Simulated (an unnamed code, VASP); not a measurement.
**YN in VASP and in the unnamed code**

```
CELL_PARAMETERS angstrom
0.00000 2.64799 2.64799
2.64799 0.00000 2.64799
2.64799 2.64799 0.00000
ATOMIC_POSITIONS crystal
Y 0.00000 0.00000 0.00000
N 0.25000 0.25000 0.25000
```

Alike in both runs: task single point; functional RPBE; k mesh 9 × 9 × 9; occupations gaussian, width 0.02 eV; no spin polarisation.

|  | VASP | unnamed code |
| --- | --- | --- |
| version | VASP 6.6.1 | unnamed code |
| potentials or method | VASP PAW PBE potentials, release 64 (Y_sv, N), cutoff 600 eV | all-electron LAPW, scalar-relativistic |

|  | VASP | unnamed code | unnamed code less VASP |
| --- | --- | --- | --- |
| gap on the k mesh at the Fermi level (eV) | 2.19 | 2.20 | +0.017 |
| least direct gap on the mesh (eV) | 2.40 | 2.41 | +0.003 |
| pressure (GPa) | 1.1 | 1.3 | +0.20 |

VASP's potentials were made for PBE, not for RPBE. The unnamed code ran all-electron here, and VASP with PAW potentials.

Run times:

|  | VASP | unnamed code |
| --- | --- | --- |
| wall time | not given | 12 s |
| run on | 1 core | 1 thread |
| processor | Intel Xeon Platinum 8559C (Emerald Rapids) | Intel Xeon at 2.7 GHz |
| launch command | `mpirun -np 1 vasp_std > vasp.out` | `dft run input.yaml --threads 1 --pin off --max-ram 3072MiB --backend cpu --events-out ev --progress --plain --runs-dir out` |

Each time is that of a single run on a host shared with other jobs, which can slow it. A time includes anything else that the run computed. The unnamed code was a development build.
